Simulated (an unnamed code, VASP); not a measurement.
## One calculation of PIr, two programs

```xyz
2
Lattice="0.0000 2.5408 2.5408 2.5408 0.0000 2.5408 2.5408 2.5408 0.0000" Properties=species:S:1:pos:R:3 pbc="T T T"
P     1.2704    1.2704    1.2704
Ir    0.0000    0.0000    0.0000
```

Alike in both runs: task single point; functional PBE; k mesh 11 × 11 × 11; occupations gaussian, width 0.0319 eV; no spin polarisation.

|  | VASP | unnamed code |
| --- | --- | --- |
| version | VASP 6.6.1 | unnamed code |
| potentials or method | VASP PAW PBE potentials, release 64 (P, Ir) | PAW plane waves |
| plane-wave cutoff (eV) | 500 | 420 |
| valence electrons in the cell | 14 | 22 |

The unnamed code gave:

| Property | Result |
| --- | --- |
| pressure (GPa) | 21.6 |

Question: What did VASP give for the same quantities?

Answer: Pressure (GPa): 22.4.

With one functional, cell and mesh, what is left measures potentials, basis and numerics. VASP's potentials hold 14 valence electrons a cell and the unnamed code's 22, so a difference there can come from the potentials and not from the codes.

Spin-orbit coupling is off throughout.
